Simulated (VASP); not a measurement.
ZnSe: single point with LDA

Crystal: ZnSe.

```
Zn Se
1.0
     0.00000    2.78377    2.78377
     2.78377    0.00000    2.78377
     2.78377    2.78377    0.00000
Zn Se
1 1
Direct
  0.00000 0.00000 0.00000
  0.25000 0.25000 0.25000
```

```
Program                : VASP 6.6.1
Task                   : single point
Functional             : LDA
Potentials or basis    : VASP PAW LDA potentials, release 64 (Zn, Se)
Cutoff                 : 500 eV
k mesh                 : 8 × 8 × 8
Occupations            : gaussian, width 0.02 eV
Spin                   : no spin polarisation
Dipole correction      : no
Further INCAR settings : ALGO = Normal; EDIFF = 1e-06; NBANDS = 16
```

The pressure is 0.4 GPa. The band gap on the k mesh is 1.29 eV.

Levels at points of the mesh, in eV from the valence-band top:
```csv
k point,band 7,band 8,band 9,band 10,band 11,band 12
"(0.00, 0.00, 0.00)",0.00,0.00,0.00,1.29,5.68,5.68
"(0.50, 0.00, 0.00)",-5.64,-0.96,-0.96,2.47,6.27,6.27
"(0.50, 0.50, 0.00)",-5.07,-2.40,-2.40,2.69,3.31,10.93
```

Wall time 28 s on 1 thread of Intel Xeon 8481C, with other jobs on the host, peak memory 0.15 GiB.
